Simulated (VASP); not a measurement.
A run of VASP 6.6.1:

INCAR

```
PREC = Accurate
ENCUT = 520
EDIFF = 1E-7
ISMEAR = 0
SIGMA = 0.1
LREAL = F
LASPH = T
NELM = 100
ALGO = Normal
ISIF = 2
LWAVE = F
LCHARG = F
GGA = PS
NBANDS = 20
```

The input KPOINTS:

```
regular mesh
0
Gamma
  15 15 15
```

Contents of POSCAR:

```
TlIn
1.0
    1.6623361457      0.9597502212      5.5987312210
   -1.6623361457      0.9597502212      5.5987312210
    0.0000000000     -1.9195004424      5.5987312210
Tl In
1 1
Direct
    0.5017935849      0.5017935849      0.5017935849
   -0.0017935849     -0.0017935849     -0.0017935849
```

Potentials or basis: VASP PAW PBE potentials, release 64 (Tl_d, In_d).

Run with:

```console
$ cat potpaw_PBE.64/Tl_d/POTCAR potpaw_PBE.64/In_d/POTCAR > POTCAR
$ mpirun -np 1 vasp_std > vasp.out
```

Hardware: 1 thread of Intel(R) Xeon(R) Platinum 8488C (Sapphire Rapids), on a shared host.

Q: Estimate the wall time of this run.

A: It took 7.9 min on 1 thread of Intel(R) Xeon(R) Platinum 8488C (Sapphire Rapids) (shared host), peak memory 0.59 GiB. Counts: scf iterations 12, k points 344.
